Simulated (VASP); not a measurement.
# Al16CN15 (a cell with a defect) in VASP: a series of runs, part 3 of 3

VASP 6.6.1.

## (4) Relaxation of the atoms, PBE, collinear spin

INCAR

```
SYSTEM = Al16CN15
ALGO = Normal
EDIFF = 1E-7
EDIFFG = -0.03
ENCUT = 520
GGA = PE
GGA_COMPAT = .FALSE.
IBRION = 2
ISIF = 2
ISMEAR = 0
ISPIN = 2
ISYM = -1
LASPH = .TRUE.
LCHARG = .FALSE.
LORBIT = 11
LREAL = Auto
LWAVE = .FALSE.
MAGMOM = 0 0 0 0 0 0.01 0 0 0 0.01 0 0 0.02 0 0 0 0 0 0 0 0.02 0.01 0.01 0.04 0.03 0.01 0.01 0.06 0.07 0 0 0.38
NELM = 200
NELMIN = 4
NSW = 100
NUPDOWN = 1.0
PREC = Accurate
SIGMA = 0.01
```

KPOINTS

```
explicit points
1
Reciprocal
  0.25000000   0.25000000   0.25000000 1
```

POSCAR

```
Al16CN15
1.0
    6.2595139100      0.0000000600      0.0000000000
   -3.1297570100      5.4208980300      0.0000000000
    0.0000000000      0.0000000000     10.0348065900
Al N C
16 15 1
Direct
    0.3333333300      0.1666666700      0.2496176900
    0.1666666700      0.3333333300      0.4996176900
    0.3333333300      0.1666666700      0.7496176900
    0.1666666700      0.3333333300      0.9996176900
    0.3333333300      0.6666666700      0.2496176900
    0.1666666700      0.8333333300      0.4996176900
    0.3333333300      0.6666666700      0.7496176900
    0.1666666700      0.8333333300      0.9996176900
    0.8333333300      0.1666666700      0.2496176900
    0.6666666700      0.3333333300      0.4996176900
    0.8333333300      0.1666666700      0.7496176900
    0.6666666700      0.3333333300      0.9996176900
    0.8333333300      0.6666666700      0.2496176900
    0.6666666700      0.8333333300      0.4996176900
    0.8333333300      0.6666666700      0.7496176900
    0.6666666700      0.8333333300      0.9996176900
    0.3333333300      0.1666666700      0.4403823100
    0.1666666700      0.3333333300      0.1903823100
    0.3333333300      0.1666666700      0.9403823100
    0.1666666700      0.3333333300      0.6903823100
    0.3333333300      0.6666666700      0.4403823100
    0.1666666700      0.8333333300      0.1903823100
    0.3333333300      0.6666666700      0.9403823100
    0.1666666700      0.8333333300      0.6903823100
    0.8333333300      0.1666666700      0.4403823100
    0.6666666700      0.3333333300      0.1903823100
    0.8333333300      0.1666666700      0.9403823100
    0.6666666700      0.3333333300      0.6903823100
    0.6666666700      0.8333333300      0.1903823100
    0.8333333300      0.6666666700      0.9403823100
    0.6666666700      0.8333333300      0.6903823100
    0.8333333300      0.6666666700      0.4403823100
```

Potentials or basis: VASP PAW PBE potentials, release 64 (Al, N, C).

Started as:

```sh
cat potpaw_PBE.64/Al/POTCAR potpaw_PBE.64/N/POTCAR potpaw_PBE.64/C/POTCAR > POTCAR
mpirun -np 1 vasp_std > vasp.out
```

OUTCAR:

```text
SYSTEM = Al16CN15
   EDIFF = 1E-7
   EDIFFG = -0.03
   ENCUT = 520
   GGA = PE
   IBRION = 2
   ISIF = 2
   ISMEAR = 0
   ISPIN = 2
   ISYM = -1
   LASPH = .TRUE.
   LORBIT = 11
   LREAL = Auto
   NELM = 200
   NELMIN = 4
   NSW = 100
   NUPDOWN = 1.0
   PREC = Accurate

 ion  position               nearest neighbor table
   1  0.333  0.167  0.250-  18 1.90  26 1.90  22 1.90  17 1.91   2 3.09   4 3.09  10 3.09  12 3.09
                             6 3.09   8 3.09  13 3.13  13 3.13   9 3.13   9 3.13   5 3.13   5 3.13
   2  0.167  0.333  0.500-  17 1.90  25 1.90  21 1.90  20 1.91   1 3.09   3 3.09   9 3.09  11 3.09
                             5 3.09   7 3.09  14 3.13  14 3.13  10 3.13  10 3.13   6 3.13   6 3.13
   3  0.333  0.167  0.750-  20 1.90  28 1.90  24 1.90  19 1.91   2 3.09   4 3.09  10 3.09  12 3.09
                             6 3.09   8 3.09  15 3.13  15 3.13  11 3.13  11 3.13   7 3.13   7 3.13
   4  0.167  0.333  1.000-  19 1.90  27 1.90  23 1.90  18 1.91   1 3.09   3 3.09   9 3.09  11 3.09
                             5 3.09   7 3.09  16 3.13  16 3.13  12 3.13  12 3.13   8 3.13   8 3.13
   5  0.333  0.667  0.250-  22 1.90  29 1.90  18 1.90  21 1.91   6 3.09   8 3.09  14 3.09  16 3.09
                             2 3.09   4 3.09   9 3.13   9 3.13  13 3.13  13 3.13   1 3.13   1 3.13
   6  0.167  0.833  0.500-  21 1.90  32 1.90  17 1.90  24 1.91   5 3.09   7 3.09  13 3.09  15 3.09
                             1 3.09   3 3.09  10 3.13  10 3.13  14 3.13  14 3.13   2 3.13   2 3.13
   7  0.333  0.667  0.750-  24 1.90  31 1.90  20 1.90  23 1.91   6 3.09   8 3.09  14 3.09  16 3.09
                             2 3.09   4 3.09  11 3.13  11 3.13  15 3.13  15 3.13   3 3.13   3 3.13
   8  0.167  0.833  1.000-  23 1.90  30 1.90  19 1.90  22 1.91   5 3.09   7 3.09  13 3.09  15 3.09
                             1 3.09   3 3.09  12 3.13  12 3.13  16 3.13  16 3.13   4 3.13   4 3.13
   9  0.833  0.167  0.250-  26 1.90  18 1.90  29 1.90  25 1.91  10 3.09  12 3.09   2 3.09   4 3.09
[... 17 lines left out ...]
  19  0.333  0.167  0.940-   4 1.90  12 1.90   8 1.90   3 1.91
  20  0.167  0.333  0.690-   3 1.90  11 1.90   7 1.90   2 1.91
  21  0.333  0.667  0.440-   6 1.90  14 1.90   2 1.90   5 1.91
  22  0.167  0.833  0.190-   5 1.90  13 1.90   1 1.90   8 1.91
[... 8 lines left out ...]
  31  0.667  0.833  0.690-  15 1.90   7 1.90  11 1.90  14 1.91
  32  0.833  0.667  0.440-  14 1.90   6 1.90  10 1.90  13 1.91

IMPORTANT INFORMATION: All symmetrisations will be switched off!
NOSYMM: (Re-)initialisation of all symmetry stuff for point group C_1.

----------------------------------------------------------------------------------------

                                     Primitive cell

  volume of cell :     340.5029

  direct lattice vectors                    reciprocal lattice vectors
     6.259513910  0.000000060  0.000000000     0.159756813  0.092235641  0.000000000
    -3.129757010  5.420898030  0.000000000    -0.000000002  0.184471279  0.000000000
     0.000000000  0.000000000 10.034806590     0.000000000  0.000000000  0.099653141

  length of vectors
     6.259513910  6.259513910 10.034806590     0.184471279  0.184471279  0.099653141

  position of ions in fractional coordinates (direct lattice)
     0.333333330  0.166666670  0.249617690
     0.166666670  0.333333330  0.499617690
     0.333333330  0.166666670  0.749617690
     0.166666670  0.333333330  0.999617690
     0.333333330  0.666666670  0.249617690
     0.166666670  0.833333330  0.499617690
[... 24 lines left out ...]
     0.666666670  0.833333330  0.690382310
     0.833333330  0.666666670  0.440382310

  ion indices of the primitive-cell ions
   primitive index   ion index
                 1           1
                 2           2
                 3           3
                 4           4
                 5           5
[... 92 lines left out ...]
  volume of cell :      340.50
 maximum number of plane-waves:      9148
 NGX is ok and might be reduce to    48

--------------------------------------- Ionic step        1  -------------------------------------------

 number of electron     126.9999984 magnetization       1.0000009

 Free energy of the ion-electron system (eV)
  ---------------------------------------------------
  ext. energy  EPLUGINS =         0.00000000
  ---------------------------------------------------
  free energy    TOTEN  =      -237.16467457 eV

  energy without entropy =     -237.16467457  energy(sigma->0) =     -237.16467457

------------------------ aborting loop because EDIFF is reached ----------------------------------------

  FORCE on cell =-STRESS in cart. coord.  units (eV):
  Direction    XX          YY          ZZ          XY          YZ          ZX
  --------------------------------------------------------------------------------------
  -------------------------------------------------------------------------------------
  Total        6.3743896     -1.7489646      6.1720856     -7.1258929      0.7672909      0.5261245
  in kB       29.9935817     -8.2294487     29.0416753    -33.5296497      3.6103538      2.4755871
  external PRESSURE =      16.9352695 kB  Pullay stress =       0.0000000 kB
[... 179 lines left out ...]
  FREE ENERGIE OF THE ION-ELECTRON SYSTEM (eV)
  ---------------------------------------------------
  free  energy   TOTEN  =      -237.3231793921 eV

  energy  without entropy=     -237.3231793921  energy(sigma->0) =     -237.32317939

[... ionic steps 4 to 21 ...]

--------------------------------------- Ionic step       22  -------------------------------------------

 number of electron     126.9999992 magnetization       1.0000000

------------------------ aborting loop because EDIFF is reached ----------------------------------------
[... 127 lines left out ...]
--------------------------------------- Ionic step       24  -------------------------------------------

 number of electron     126.9999992 magnetization       1.0000000

 Free energy of the ion-electron system (eV)
  ---------------------------------------------------
  ext. energy  EPLUGINS =         0.00000000
  ---------------------------------------------------
  free energy    TOTEN  =      -237.37943460 eV

  energy without entropy =     -237.37943460  energy(sigma->0) =     -237.37943460

 E-fermi :   6.2336     XC(G=0): -10.8507

 val. band max:        6.1492468943   @ k =   0.2500   0.2500   0.2500
 cond. band min:       6.7184627855   @ k =   0.2500   0.2500   0.2500
 fundamental gap:      0.5692158911
 Fermi energy:         6.0678882574

 spin component 1

 k-point     1 :       0.2500    0.2500    0.2500
  band No.  band energies     occupation
      1      -8.5669      1.00000
      2      -8.1589      1.00000
      3      -7.9777      1.00000
      4      -7.8918      1.00000
      5      -7.6356      1.00000
      6      -7.5799      1.00000
[... 67 lines left out ...]
     74      12.7511      0.00000
     75      13.0548      0.00000
 Fermi energy:         6.2336146165

 spin component 2

 k-point     1 :       0.2500    0.2500    0.2500
  band No.  band energies     occupation
      1      -8.5447      1.00000
      2      -8.1341      1.00000
      3      -7.9529      1.00000
      4      -7.8683      1.00000
      5      -7.6072      1.00000
      6      -7.5489      1.00000
[... 67 lines left out ...]
     74      12.7915      0.00000
     75      13.0948      0.00000
 [bands above 75 left out]

------------------------ aborting loop because EDIFF is reached ----------------------------------------

  FORCE on cell =-STRESS in cart. coord.  units (eV):
  Direction    XX          YY          ZZ          XY          YZ          ZX
  --------------------------------------------------------------------------------------
  -------------------------------------------------------------------------------------
  Total        5.7907475     -3.4827965      7.8600398     -8.0193890      2.1449081     -2.3309605
  in kB       27.2473555    -16.3876930     36.9840502    -37.7338403     10.0924920    -10.9679291
  external PRESSURE =      15.9479042 kB  Pullay stress =       0.0000000 kB
[... 47 lines left out ...]
  FREE ENERGIE OF THE ION-ELECTRON SYSTEM (eV)
  ---------------------------------------------------
  free  energy   TOTEN  =      -237.3794345982 eV

  energy  without entropy=     -237.3794345982  energy(sigma->0) =     -237.37943460

 reached required accuracy - stopping structural energy minimisation

 total charge

# of ion       s       p       d       tot
------------------------------------------
    1        0.372   0.430   0.000   0.802
    2        0.372   0.426   0.000   0.798
    3        0.374   0.432   0.000   0.806
    4        0.373   0.431   0.000   0.804
    5        0.372   0.427   0.000   0.800
    6        0.389   0.445   0.000   0.834
[... 24 lines left out ...]
   31        1.231   2.624   0.000   3.855
   32        0.884   1.591   0.000   2.475
--------------------------------------------------
tot         25.379  47.665   0.000  73.044

 magnetization (x)

# of ion       s       p       d       tot
------------------------------------------
    1       -0.000  -0.000   0.000  -0.000
    2        0.000   0.000   0.000   0.000
    3       -0.000   0.001   0.000   0.001
    4       -0.000  -0.000   0.000  -0.000
    5       -0.000  -0.000   0.000  -0.001
    6        0.001   0.009   0.000   0.009
[... 24 lines left out ...]
   31       -0.000   0.004   0.000   0.004
   32        0.013   0.289   0.000   0.302
--------------------------------------------------
tot          0.025   0.561   0.000   0.586
```

Run time: 33 min. Hardware: 1 thread of Intel Xeon Platinum 8488C (Sapphire Rapids), shared host; peak memory 0.61 GiB.

What came out:

| Item | Value |
| --- | --- |
| Free energy | -237.3794 eV |
| Energy gained by relaxing | 6.7 meV/atom |
| Ionic steps | 24 |
| Pressure after relaxing | 1.6 GPa |
| Largest force after relaxing | 0.022 eV/Å |
| Net moment | 1.00 μB per cell |
| Site moments | Al -0.00, +0.00, +0.01, +0.02 (each value once); N -0.00, +0.00, +0.02, +0.01, +0.04, +0.05, +0.06 (each value once); C +0.30 μB |
| Valence electrons inside the program's atomic spheres | Al 0.80, 0.81, 0.83, 0.84 (each value once); N 3.86, 3.84, 3.85, 3.83, 3.82 (each value once); C 2.48 |

Forces in eV/Å, atoms in the order of the input:
```
Al   0.001  0.003  0.012
Al   0.004 -0.005 -0.006
Al  -0.015  0.005  0.004
Al   0.010 -0.003  0.019
Al  -0.006  0.003  0.008
Al   0.001  0.006  0.005
Al   0.004 -0.009 -0.011
Al  -0.003 -0.007 -0.004
Al   0.002  0.018  0.003
Al  -0.006 -0.007 -0.001
Al   0.005 -0.014 -0.011
Al   0.006  0.009 -0.007
Al   0.004 -0.001  0.015
Al  -0.012  0.005  0.000
Al  -0.012  0.004 -0.016
Al   0.017 -0.009  0.000
N    0.009 -0.006  0.016
N    0.009  0.006 -0.006
N    0.004 -0.002 -0.010
N   -0.002 -0.007 -0.006
N   -0.013 -0.002 -0.010
N   -0.006 -0.003  0.001
N    0.005 -0.008  0.010
N    0.003  0.005  0.003
N   -0.007  0.010 -0.012
N    0.001  0.011 -0.005
N    0.013  0.006  0.007
N   -0.007 -0.015 -0.001
N    0.003  0.005 -0.001
N    0.005  0.002 -0.011
N   -0.010  0.000  0.000
C   -0.006 -0.001  0.013
```

Stress tensor (GPa, compression positive):
```
 2.72 -3.77 -1.10
-3.77 -1.64  1.01
-1.10  1.01  3.70
```

The path:
| step | energy change (eV) | largest force (eV/Å) | pressure (GPa) |
| --- | --- | --- | --- |
| 1 | 0.0000 | 1.2449 | 1.69 |
| 2 | -0.1334 | 0.6299 | 1.73 |
| 3 | -0.1585 | 0.3658 | 1.68 |
| 4 | -0.1751 | 0.1576 | 1.69 |
| 5 | -0.1754 | 0.1539 | 1.69 |
| 6 | -0.1796 | 0.0742 | 1.69 |
| 7 | -0.1798 | 0.0959 | 1.69 |
| 8 | -0.1823 | 0.0799 | 1.68 |
| 9 | -0.1837 | 0.1026 | 1.68 |
| 10 | -0.1857 | 0.0967 | 1.67 |
| 11 | -0.1888 | 0.1040 | 1.65 |
| 12 | -0.1910 | 0.1091 | 1.65 |
| 13 | -0.1956 | 0.1763 | 1.63 |
| 14 | -0.1853 | 0.3513 | 1.60 |
| 15 | -0.1960 | 0.2003 | 1.63 |
| 16 | -0.2003 | 0.1422 | 1.61 |
| 17 | -0.2027 | 0.1404 | 1.59 |
| 18 | -0.2061 | 0.1041 | 1.59 |
| 19 | -0.2084 | 0.1058 | 1.59 |
| 20 | -0.2117 | 0.0555 | 1.59 |
| 21 | -0.2126 | 0.0760 | 1.60 |
| 22 | -0.2141 | 0.0419 | 1.60 |
| 23 | -0.2141 | 0.0503 | 1.60 |
| 24 | -0.2148 | 0.0216 | 1.59 |

Final structure:
```xyz
32
Lattice="6.2595 0.0000 0.0000 -3.1298 5.4209 0.0000 0.0000 0.0000 10.0348" Properties=species:S:1:pos:R:3 pbc="T T T"
Al    1.5765    0.8927    2.5028
Al   -0.0230    1.8209    5.0152
Al    1.5508    0.9175    7.5254
Al   -0.0007    1.8051    0.0089
Al    0.0316    3.6030    2.5227
Al   -1.5576    4.5721    5.0024
Al   -0.0141    3.6187    7.5384
Al   -1.5551    4.5176   10.0206
Al    4.7175    0.8768    2.5224
Al    3.0864    1.7721    4.9962
Al    4.6898    0.9195    7.5364
Al    3.1319    1.7960   10.0222
Al    3.2051    3.5655    2.4549
Al    1.5158    4.5435    5.0830
Al    3.1199    3.6278    7.5084
Al    1.5751    4.5073   10.0267
N     1.5237    0.9264    4.3979
N     0.0234    1.7900    1.9116
N     1.5503    0.9115    9.4259
N    -0.0003    1.8123    6.9247
N    -0.0280    3.6377    4.4228
N    -1.5066    4.5057    1.8796
N    -0.0060    3.6128    9.4376
N    -1.5576    4.5281    6.9238
N     4.6608    0.9134    4.4226
N     3.1651    1.7557    1.8799
N     4.6873    0.9053    9.4388
N     3.1322    1.8091    6.9219
N     1.6205    4.4844    1.9148
N     3.1276    3.6136    9.4252
N     1.5481    4.5316    6.9739
C     3.0855    3.6405    4.4404
```

Caveat: the total moment is fixed, so each spin has its own Fermi level and the state may be an excited one.

## (5) Relaxation of the atoms, PBE, collinear spin

INCAR

```
  PREC = Accurate
  ENCUT = 520
  EDIFF = 1E-7
  ISMEAR = 0
  SIGMA = 0.01
  LREAL = Auto
  LASPH = T
  NELM = 200
  ALGO = Normal
  ISIF = 2
  LWAVE = F
  LCHARG = F
  ISPIN = 2
  MAGMOM = 0 0 0 0 0 0.01 0 0 0 0.01 0 0 0.01 0.02 0 0 0 0 0.01 0 0.08 0.07 0.03 0.05 0.08 0.05 0.03 0.07 0.07 0 0.08 0.77
  LORBIT = 11
  NUPDOWN = 2.0
  GGA = PE
  IBRION = 2
  NSW = 100
  EDIFFG = -0.03
  NELECT = 126.0
  GGA_COMPAT = F
  NELMIN = 4
  ISYM = -1
```

KPOINTS is that of step 4.

POSCAR is that of step 4.

Started as:

```sh
cat potpaw_PBE.64/Al/POTCAR potpaw_PBE.64/N/POTCAR potpaw_PBE.64/C/POTCAR > POTCAR
mpirun -np 1 vasp_std > vasp.out
```

Wall time 14 min (1 thread of Intel Xeon Platinum 8488C (Sapphire Rapids), shared host); peak memory 0.61 GiB.

Results (log left out):

| Item | Value |
| --- | --- |
| Free energy | -243.5710 eV |
| Energy gained by relaxing | 16.4 meV/atom |
| Ionic steps | 12 |
| Largest force after relaxing | 0.022 eV/Å |
| Net moment | 2.00 μB per cell |
| Site moments | Al -0.00, +0.00, +0.01, +0.02, +0.04 (each value once); N +0.00, +0.01, +0.07, +0.06, +0.02, +0.04 (each value once); C +0.58 μB |
| Valence electrons inside the program's atomic spheres | Al 0.79, 0.80, 0.83, 0.81 (each value once); N 3.86, 3.84, 3.83, 3.82 (each value once); C 2.38 |

Forces in eV/Å, atoms in the order of the input:
```
Al  -0.009  0.004  0.009
Al  -0.008  0.005 -0.011
Al  -0.002  0.004 -0.010
Al   0.005  0.000  0.000
Al  -0.002 -0.010  0.012
Al  -0.010 -0.001 -0.003
Al  -0.002  0.001 -0.008
Al   0.011  0.002  0.002
Al   0.004 -0.001  0.011
Al   0.002  0.015 -0.009
Al   0.005  0.004 -0.007
Al   0.004 -0.014 -0.001
Al  -0.001 -0.011  0.003
Al  -0.014  0.009 -0.015
Al   0.006  0.000  0.005
Al   0.007 -0.010  0.004
N   -0.011  0.008  0.002
N    0.005 -0.004  0.004
N   -0.004  0.002 -0.008
N    0.003 -0.001 -0.010
N   -0.007  0.009  0.004
N    0.011  0.004  0.017
N    0.005  0.000 -0.004
N    0.007  0.004 -0.020
N   -0.011  0.007  0.010
N   -0.001 -0.012  0.017
N    0.000 -0.001 -0.009
N   -0.001 -0.008 -0.020
N    0.010 -0.011  0.017
N    0.005 -0.004  0.021
N    0.004  0.005 -0.006
C   -0.010  0.008  0.003
```

The path:
| step | energy change (eV) | largest force (eV/Å) | pressure (GPa) |
| --- | --- | --- | --- |
| 1 | 0.0000 | 2.0969 | -2.83 |
| 2 | -0.4613 | 0.4150 | -2.78 |
| 3 | -0.4622 | 0.4521 | -2.80 |
| 4 | -0.5060 | 0.2002 | -2.79 |
| 5 | -0.5061 | 0.2218 | -2.78 |
| 6 | -0.5170 | 0.1278 | -2.78 |
| 7 | -0.5172 | 0.1390 | -2.77 |
| 8 | -0.5221 | 0.0974 | -2.77 |
| 9 | -0.5224 | 0.0875 | -2.77 |
| 10 | -0.5244 | 0.0507 | -2.79 |
| 11 | -0.5244 | 0.0491 | -2.79 |
| 12 | -0.5251 | 0.0224 | -2.79 |

Final structure:
```
Al N C
1.0
     6.25951    0.00000    0.00000
    -3.12976    5.42090    0.00000
     0.00000    0.00000   10.03481
Al N C
16 15 1
Direct
  0.33252 0.16696 0.24975
  0.16582 0.33451 0.50112
  0.33254 0.16812 0.75230
  0.16667 0.33350 0.00109
  0.33329 0.66517 0.24952
  0.18152 0.84853 0.50338
  0.33162 0.66342 0.75156
  0.16811 0.83464 0.99759
  0.83490 0.16711 0.24927
  0.65194 0.31800 0.50239
  0.83694 0.16756 0.75151
  0.66517 0.33124 0.99797
  0.83384 0.66349 0.23390
  0.65754 0.84270 0.50470
  0.83529 0.66565 0.75064
  0.66640 0.83352 0.99820
  0.32999 0.17014 0.43900
  0.16793 0.33232 0.19067
  0.33147 0.16857 0.94048
  0.16812 0.33207 0.68995
  0.33112 0.66905 0.43978
  0.17111 0.83279 0.18893
  0.33259 0.66753 0.94043
  0.17095 0.83396 0.69179
  0.83140 0.16873 0.43960
  0.66542 0.32736 0.18849
  0.83265 0.16770 0.94042
  0.66779 0.33032 0.69141
  0.66830 0.83276 0.19033
  0.83221 0.66743 0.94071
  0.66834 0.83070 0.69117
  0.83648 0.66446 0.44195
```

Caveat: the cell carries a net charge on a neutralising background, which shifts energy and pressure; the cell is charged against a uniform background, so pressure and absolute levels hang on convention; the total moment is fixed, so each spin has its own Fermi level and the state may be an excited one.
